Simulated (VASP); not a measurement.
PtS2, 3 atoms in the cell. The cell holds a slab with vacuum, 3 atoms: a = 3.636 Å, b = 3.636 Å, c = 30.825 Å, α = 90.00°, β = 90.00°, γ = 120.00°. 

```yaml
Program: VASP 6.6.1
Task: single point
Functional: PBE
Dispersion: D3(BJ)
Potentials_or_basis: VASP PAW PBE potentials, release 64 (S, Pt)
Cutoff: 520 eV
k_mesh: 9 × 9 × 1
Occupations: gaussian, width 0.02 eV
Spin: no spin polarisation
Dipole_correction: yes
Further_INCAR_settings: ALGO = Normal; EDIFF = 1e-07; NBANDS = 18
```

Potentials or basis: VASP PAW PBE potentials, release 64 (S, Pt).

Run with:

```console
$ cat potpaw_PBE.64/S/POTCAR potpaw_PBE.64/Pt/POTCAR > POTCAR
$ mpirun -np 1 vasp_std > vasp.out
```

Hardware: 1 thread of Intel(R) Xeon(R) Platinum 8559C (Emerald Rapids), on a shared host.

Problem. How long does it take, and how much memory?

Solution. Run time: 110 s on 1 thread of Intel(R) Xeon(R) Platinum 8559C (Emerald Rapids) (shared host), peak memory 0.49 GiB. Counts: scf iterations 23, k points 12.
